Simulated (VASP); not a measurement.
The system is Pt.

```
Pt
1.0
     0.00000    2.69511    2.69511
     2.69511    0.00000    2.69511
     2.69511    2.69511    0.00000
Pt
2
Direct
  0.87500 0.87500 0.87500
  0.12500 0.12500 0.12500
```

This isn't the form of Pt at room conditions, which is fcc.

Base run:

- Program: VASP 6.6.1
- Functional: r2SCAN
- Potentials or basis: VASP PAW PBE potentials, release 64 (Pt)
- Cutoff: 550 eV
- k mesh: 10 × 10 × 10
- Occupations: fermi-dirac, width 0.05 eV
- Spin: no spin polarisation

Its results: band gap on the k mesh zero (bands 10 and 11 overlap by 0.79 eV); pressure 36.8 GPa.

Question: The run is repeated on the same cell with these changes: dispersion from none to D3(BJ). What comes out?

Answer: Band gap on the k mesh zero (bands 10 and 11 overlap by 0.79 eV); pressure 34.6 GPa.

Dispersion adds attraction, which lowers the pressure at fixed volume and, as a term added to the energy, leaves the levels alone.

Caveats: the cell stands under pressure; the PAW data sets were made with another functional, which shifts forces and pressure a little; spin-orbit coupling is left out, which moves the levels of the heavy elements; three body term missing (at least some runs).

Wall-clock times with 2 atoms in the input: r2SCAN+D3(BJ) single point, 3.8 min; r2SCAN single point, 3.9 min. They ran on one MPI rank of Intel Xeon 8259CL. Launch command: `mpirun -np 1 vasp_std > vasp.out`. Each time covers all that its run computed. The hosts were shared with other jobs.
